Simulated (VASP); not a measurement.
## Na4AgS3: single point with PBE

Crystal: Na4AgS3.

```
Na Ag S
1.0
     2.28497    1.31923    9.35979
    -2.28497    1.31923    9.35979
     0.00000   -2.63845    9.35979
Na Ag S
4 1 3
Direct
  0.13285 0.13285 0.13285
  0.60133 0.60133 0.60133
  0.86715 0.86715 0.86715
  0.39867 0.39867 0.39867
  0.00000 0.00000 0.00000
  0.70938 0.70938 0.70938
  0.29062 0.29062 0.29062
  0.50000 0.50000 0.50000
```

The cell was generated, and may not be a known phase.

| Property | Result |
| --- | --- |
| Program | VASP 6.6.1 |
| Task | single point |
| Functional | PBE |
| Potentials or basis | VASP PAW PBE potentials, release 64 (Na_pv, Ag, S) |
| Cutoff | 500 eV |
| k mesh | 3 × 3 × 3 |
| Occupations | gaussian, width 0.15 eV |
| Spin | no spin polarisation |

```
Pressure               : 0.0 GPa
Largest force          : 0.021 eV/Å
Band gap on the k mesh : zero (an odd number of electrons rules out a gap without spin polarisation)
```

Forces on the atoms (eV/Å):
```
Na   0.000  0.000  0.006
Na   0.000  0.000  0.021
Na   0.000  0.000 -0.006
Na   0.000  0.000 -0.021
Ag   0.000  0.000  0.000
S    0.000  0.000 -0.016
S    0.000  0.000  0.016
S    0.000  0.000  0.000
```

Stress tensor (GPa, compression positive):
```
-0.11  0.00  0.00
 0.00 -0.11  0.00
 0.00  0.00  0.22
```

Levels at points of the mesh, in eV from the Fermi level:
```tsv
k point	band 27	band 28	band 29	band 30	band 31	band 32
(0.00, 0.00, 0.00)	-0.22	-0.22	-0.08	1.56	3.81	4.06
```

Wall time 5 min on 1 thread of Intel Xeon 8481C, on a shared host, peak memory 0.7 GiB.

Caveat: the k points lie up to 0.53 Å⁻¹ apart, too coarse for converged energies and pressures of a metal.
